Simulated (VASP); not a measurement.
# As (Fd-3m) in VASP: further runs

Runs on As. Level: LDA. Tasks: relaxation of cell and atoms, single point.

All numbers are computed with VASP 6.6.1; they aren't measurements. Logs are shortened: lines on timing, memory, paths and dates and some standing lists are left out, and cuts for length are marked.

## 1. The cell of the first run

It takes space group Fd-3m (No. 227, cubic). Conventional cell: a = 5.749 Å, b = 5.749 Å, c = 5.749 Å, α = 90.00°, β = 90.00°, γ = 90.00°. Within 3.3 Å of As (site symmetry -43m) lie 4 As at 2.49 Å.

This isn't the form of As at room conditions, which is rhombohedral.

## 2. Relaxation of cell and atoms, LDA

The input, INCAR:

```
SYSTEM = As
  PREC = Accurate
  ENCUT = 500
  EDIFF = 1E-7
  ISMEAR = -1
  SIGMA = 0.05
  LREAL = .False.
  LASPH = .True.
  NELM = 120
  ALGO = Normal
  ISIF = 3
  LWAVE = .False.
  LCHARG = .False.
  GGA = CA
  IBRION = 2
  NSW = 60
  EDIFFG = -0.005
  GGA_COMPAT = .False.
  NELMIN = 4
```

The input, KPOINTS:

```
regular mesh
0
Gamma
  13 13 13
  0 0 0
```

The input, POSCAR:

```
As
1.0
    0.0000000000      2.8744485395      2.8744485395
    2.8744485395      0.0000000000      2.8744485395
    2.8744485395      2.8744485395      0.0000000000
As
2
Direct
   -0.1250000000     -0.1250000000     -0.1250000000
    0.1250000000      0.1250000000      0.1250000000
```

Potentials or basis: VASP PAW LDA potentials, release 64 (As).

Started as:

```sh
> cat potpaw_LDA.64/As/POTCAR > POTCAR
> mpirun -np 1 vasp_std > vasp.out
```

OUTCAR:

```text
SYSTEM = As
   PREC = Accurate
   ENCUT = 500
   EDIFF = 1E-7
   ISMEAR = -1
   LREAL = .False.
   LASPH = .True.
   NELM = 120
   ISIF = 3
   GGA = CA
   IBRION = 2
   NSW = 60
   EDIFFG = -0.005
   NELMIN = 4

 ion  position               nearest neighbor table
   1  0.875  0.875  0.875-   2 2.49   2 2.49   2 2.49   2 2.49
   2  0.125  0.125  0.125-   1 2.49   1 2.49   1 2.49   1 2.49

  LATTYP: Found a face centered cubic cell.
 ALAT       =     5.7488970790

  Lattice vectors:

 A1 = (   0.0000000000,   2.8744485395,   2.8744485395)
 A2 = (   2.8744485395,   0.0000000000,   2.8744485395)
 A3 = (   2.8744485395,   2.8744485395,   0.0000000000)

Analysis of symmetry for initial positions (statically):
=====================================================================
 Subroutine PRICEL returns:
 Original cell was already a primitive cell.

 Routine SETGRP: Setting up the symmetry group for a
 face centered cubic supercell.

 Subroutine GETGRP returns: Found 48 space group operations
 (whereof 12 operations were pure point group operations)
 out of a pool of 48 trial point group operations.

The static configuration has the point symmetry D_3d.
 The point group associated with its full space group is O_h .

Analysis of symmetry for dynamics (positions and initial velocities):
=====================================================================
 Subroutine PRICEL returns:
 Original cell was already a primitive cell.

 Routine SETGRP: Setting up the symmetry group for a
 face centered cubic supercell.

 Subroutine GETGRP returns: Found 48 space group operations
 (whereof 12 operations were pure point group operations)
 out of a pool of 48 trial point group operations.

The dynamic configuration has the point symmetry D_3d.
 The point group associated with its full space group is O_h .

 Subroutine INISYM returns: Found 48 space group operations
 (whereof 12 operations are pure point group operations),
 and found     1 'primitive' translations

----------------------------------------------------------------------------------------

                                     Primitive cell

  volume of cell :      47.5000

  direct lattice vectors                    reciprocal lattice vectors
     0.000000000  2.874448539  2.874448539    -0.173946409  0.173946409  0.173946409
     2.874448539  0.000000000  2.874448539     0.173946409 -0.173946409  0.173946409
     2.874448539  2.874448539  0.000000000     0.173946409  0.173946409 -0.173946409

  length of vectors
     4.065084109  4.065084109  4.065084109     0.301284017  0.301284017  0.301284017

  position of ions in fractional coordinates (direct lattice)
     0.875000000  0.875000000  0.875000000
     0.125000000  0.125000000  0.125000000

  ion indices of the primitive-cell ions
   primitive index   ion index
                 1           1
                 2           2

----------------------------------------------------------------------------------------

 KPOINTS: regular mesh

Automatic generation of k-mesh.
 Grid dimensions read from file:
 generate k-points for:   13   13   13

 Generating k-lattice:

  Cartesian coordinates                     Fractional coordinates (reciprocal lattice)
    -0.013380493  0.013380493  0.013380493     0.076923077  0.000000000  0.000000000
     0.013380493 -0.013380493  0.013380493     0.000000000  0.076923077  0.000000000
     0.013380493  0.013380493 -0.013380493     0.000000000  0.000000000  0.076923077

  Length of vectors
     0.023175694  0.023175694  0.023175694

  Shift w.r.t. Gamma in fractional coordinates (k-lattice)
     0.000000000  0.000000000  0.000000000

 Subroutine IBZKPT returns following result:
 ===========================================

 Found     84 irreducible k-points:

 Following reciprocal coordinates:
            Coordinates               Weight
  0.000000  0.000000  0.000000      1.000000
  0.076923  0.000000  0.000000      8.000000
  0.153846  0.000000  0.000000      8.000000
  0.230769  0.000000  0.000000      8.000000
  0.307692  0.000000  0.000000      8.000000
  0.384615  0.000000  0.000000      8.000000
[... 16 lines left out ...]
  0.384615  0.153846  0.000000     24.000000
  0.461538  0.153846  0.000000     24.000000
 [... further k-points ...]
   k-points           NKPTS =     84   k-points in BZ     NKDIM =     84   number of bands    NBANDS=      9
   number of dos      NEDOS =    301   number of ions     NIONS =      2
   total plane-waves  NPLWV =  27000
   dimension x,y,z NGX =    30 NGY =   30 NGZ =   30
   dimension x,y,z NGXF=    60 NGYF=   60 NGZF=   60
   ions per type =               2
   NGX,Y,Z   is equivalent  to a cutoff of  12.27, 12.27, 12.27 a.u.
   NGXF,Y,Z  is equivalent  to a cutoff of  24.54, 24.54, 24.54 a.u.
 SYSTEM =  As
   PREC   = accura    normal or accurate (medium, high low for compatibility)
   ISTART =      0    job   : 0-new  1-cont  2-samecut
   ICHARG =      2    charge: 1-file 2-atom 10-const
   ISPIN  =      1    spin polarized calculation?
   LNONCOLLINEAR =      F non collinear calculations
   LSORBIT =      F    spin-orbit coupling
   LASPH  =      T    aspherical Exc in radial PAW
   ENCUT  =  500.0 eV  36.75 Ry    6.06 a.u.   7.41  7.41  7.41*2*pi/ulx,y,z
   NELM   =    120;   NELMIN=  4; NELMDL= -5     # of ELM steps
   EDIFF  = 0.1E-06   stopping-criterion for ELM
   LREAL  =      F    real-space projection
   EDIFFG = -.5E-02   stopping-criterion for IOM
   NSW    =     60    number of steps for IOM
   IBRION =      2    ionic relax: 0-MD 1-quasi-New 2-CG
   NFREE  =      1    steps in history (QN), initial steepest desc. (CG)
   ISIF   =      3    stress and relaxation
   ISYM   =      2    0-nonsym 1-usesym 2-fastsym
   POTIM  = 0.5000    time-step for ionic-motion
   TEBEG  =    0.0;   TEEND  =   0.0 temperature during run
   PSTRESS=    0.0 pullay stress
   NELECT =      10.0000    total number of electrons
   NUPDOWN=      -1.0000    fix difference up-down
   EMIN   =  10.00;   EMAX   =-10.00  energy-range for DOS
   EFERMI =   0.00;   METHOD = LEGACY
   ISMEAR =    -1;   SIGMA  =   0.05  broadening in eV -4-tet -1-fermi 0-gaus
   EFERMI_NEDOS =   21; number of points for ismear=-14 and -15
   IALGO  =     38    algorithm
   IMIX   =      4    mixing-type and parameters
     AMIX     =   0.40;   BMIX     =  1.00
     AMIX_MAG =   1.60;   BMIX_MAG =  1.00
  volume/ion in A,a.u.               =      23.75       160.27
  Fermi-wavevector in a.u.,A,eV,Ry     =   0.973891  1.840387 12.904628  0.948463
  Thomas-Fermi vector in A             =   2.104307
   LORBIT       =      0    0 simple, 1 ext, 2 COOP (PROOUT), +10 PAW based schemes
   GGA     = CA    functional components
   LHFCALC =     F    Hartree Fock is set to
   AEXX    =    0.0000 exact exchange contribution
   IVDW    =     0    specifies the selected vdW correction
   LEPSILON=     F    determine dielectric tensor
   LRPA    =     F    only Hartree local field effects (RPA)
 conjugate gradient relaxation of ions
 non-spin polarized calculation
  energy-cutoff  :      500.00
  volume of cell :       47.50
 maximum number of plane-waves:      1243
 NGX is ok and might be reduce to    30

--------------------------------------- Ionic step        1  -------------------------------------------

 number of electron      10.0000001 magnetization

 Free energy of the ion-electron system (eV)
  ---------------------------------------------------
  ext. energy  EPLUGINS =         0.00000000
  ---------------------------------------------------
  free energy    TOTEN  =        -9.86470564 eV

  energy without entropy =       -9.86041188  energy(sigma->0) =       -9.86255876

------------------------ aborting loop because EDIFF is reached ----------------------------------------

  FORCE on cell =-STRESS in cart. coord.  units (eV):
  Direction    XX          YY          ZZ          XY          YZ          ZX
  --------------------------------------------------------------------------------------
  -------------------------------------------------------------------------------------
  Total        2.3243932      2.3243932      2.3243932     -0.0000000     -0.0000000      0.0000000
  in kB       78.4018971     78.4018971     78.4018971     -0.0000000     -0.0000000      0.0000000
  external PRESSURE =      78.4018971 kB  Pullay stress =       0.0000000 kB
[... 57 lines left out ...]
  energy  without entropy=       -9.9636681268  energy(sigma->0) =       -9.96570675

--------------------------------------- Ionic step        3  -------------------------------------------

 number of electron       9.9999999 magnetization

 Free energy of the ion-electron system (eV)
  ---------------------------------------------------
  ext. energy  EPLUGINS =         0.00000000
  ---------------------------------------------------
  free energy    TOTEN  =        -9.99089734 eV

  energy without entropy =       -9.98758507  energy(sigma->0) =       -9.98924121

 E-fermi :   3.4640     XC(G=0):  -9.1284

 val. band max:        3.4274740022   @ k =   0.1538   0.1538   0.0000
 cond. band min:       3.6300981145   @ k =  -0.2308   0.3846   0.1538
 fundamental gap:      0.2026241123
 Fermi energy:         3.4639919242

 k-point     1 :       0.0000    0.0000    0.0000
  band No.  band energies     occupation
      1     -10.6966      2.00000
      2      -2.2475      2.00000
      3       1.2514      2.00000
      4       1.2514      2.00000
      5       1.2514      2.00000
      6       4.0531      0.00002
      7       4.0531      0.00002
      8       4.0531      0.00002
      9       8.1921      0.00000
[... 265 lines left out ...]
 k-point    24 :       0.4615    0.1538    0.0000
  band No.  band energies     occupation
      1      -9.2167      2.00000
      2      -6.0952      2.00000
      3      -0.8602      2.00000
      4      -0.0851      2.00000
      5       2.2796      2.00000
      6       4.8890      0.00000
      7       6.0891      0.00000
      8       7.2193      0.00000
      9      10.7525      0.00000

 [... further k-points ...]

------------------------ aborting loop because EDIFF is reached ----------------------------------------

  FORCE on cell =-STRESS in cart. coord.  units (eV):
  Direction    XX          YY          ZZ          XY          YZ          ZX
  --------------------------------------------------------------------------------------
  -------------------------------------------------------------------------------------
  Total        0.0077464      0.0077464      0.0077464     -0.0000000     -0.0000000     -0.0000000
  in kB        0.2335179      0.2335179      0.2335179     -0.0000000     -0.0000000     -0.0000000
  external PRESSURE =       0.2335179 kB  Pullay stress =       0.0000000 kB
[... 17 lines left out ...]
  FREE ENERGIE OF THE ION-ELECTRON SYSTEM (eV)
  ---------------------------------------------------
  free  energy   TOTEN  =        -9.9908973379 eV

  energy  without entropy=       -9.9875850723  energy(sigma->0) =       -9.98924121

 reached required accuracy - stopping structural energy minimisation
```

Wall time 46 s (1 thread of Intel Xeon (Emerald Rapids), shared host); peak memory 0.17 GiB.

Results:

```yaml
Free_energy: -9.9909 eV
Relaxed_volume: 26.57 Å³/atom
Relaxed_cell: a = 4.220 Å, b = 4.220 Å, c = 4.220 Å, α = 60.00°, β = 60.00°, γ = 60.00°
Space_group_after_relaxing_to_0.1_Å: Fd-3m (No. 227)
Energy_gained_by_relaxing: 63.1 meV/atom
Ionic_steps: 3
Pressure_after_relaxing: 0.0 GPa
Band_gap_on_the_k_mesh: zero (bands 5 and 6 overlap by 1.51 eV)
```

Step by step:
```tsv
step	energy change (eV)	largest force (eV/Å)	pressure (GPa)	volume (Å³)
1	0.0000	0.0000	7.84	47.50
2	-0.1030	0.0000	-2.56	55.95
3	-0.1262	0.0000	0.02	53.15
```

Final structure:
```xyz
2
Lattice="0.0000 2.9841 2.9841 2.9841 0.0000 2.9841 2.9841 2.9841 0.0000" Properties=species:S:1:pos:R:3 pbc="T T T"
As    5.2223    5.2223    5.2223
As    0.7460    0.7460    0.7460
```

Levels at points of the mesh, in eV from the Fermi level:
```
           k point  band 1  band 2  band 3  band 4  band 5  band 6  band 7  band 8  band 9
(0.00, 0.00, 0.00)  -14.16   -5.71   -2.21   -2.21   -2.21    0.59    0.59    0.59    4.73
```

## 3. Single point, LDA (25.13 Å³/atom)

This run uses another cell than the first one, of 25.13 Å³/atom.

The input, INCAR:

```
SYSTEM = As
PREC     = Accurate       ! precision mode
ENCUT    = 500            ! plane-wave cutoff, eV
EDIFF    = 1E-6           ! SCF threshold, eV
ISMEAR   = -1             ! smearing method
SIGMA    = 0.05           ! smearing width, eV
LREAL    = .FALSE.        ! projectors in reciprocal space
LASPH    = .TRUE.         ! aspherical terms in the spheres
NELM     = 120            ! most SCF steps
ALGO     = Normal         ! electronic algorithm
ISIF     = 2              ! what is computed and relaxed
LWAVE    = .FALSE.        ! write WAVECAR
LCHARG   = .FALSE.        ! write CHGCAR
GGA      = CA             ! functional
NBANDS   = 12             ! bands
GGA_COMPAT= .FALSE.
```

The input, KPOINTS:

```
Automatic mesh
0
G
  13 13 13
  0 0 0
```

The input, POSCAR:

```
As
1.0
    0.0000000000      2.9291071953      2.9291071953
    2.9291071953      0.0000000000      2.9291071953
    2.9291071953      2.9291071953      0.0000000000
As
2
Direct
   -0.1250000000     -0.1250000000     -0.1250000000
    0.1250000000      0.1250000000      0.1250000000
```

Potentials or basis: VASP PAW LDA potentials, release 64 (As).

Started as:

```sh
> cat potpaw_LDA.64/As/POTCAR > POTCAR
> mpirun -np 1 vasp_std > vasp.out
```

Wall time 30 s (1 thread of Intel Xeon 8481C, shared host); peak memory 0.17 GiB.

The run converged. Its results:

```yaml
Free_energy: -9.9608 eV
Pressure: 3.5 GPa
Band_gap_on_the_k_mesh: zero (bands 5 and 6 overlap by 1.71 eV)
```

Levels at points of the mesh, in eV from the Fermi level:
| k point | band 3 | band 4 | band 5 | band 6 | band 7 | band 8 |
| --- | --- | --- | --- | --- | --- | --- |
| (0.00, 0.00, 0.00) | -2.36 | -2.36 | -2.36 | 0.52 | 0.52 | 0.52 |

Caveat: the cell stands under pressure.

The gap in the log of VASP goes by the Fermi energy; the results here count the filled bands.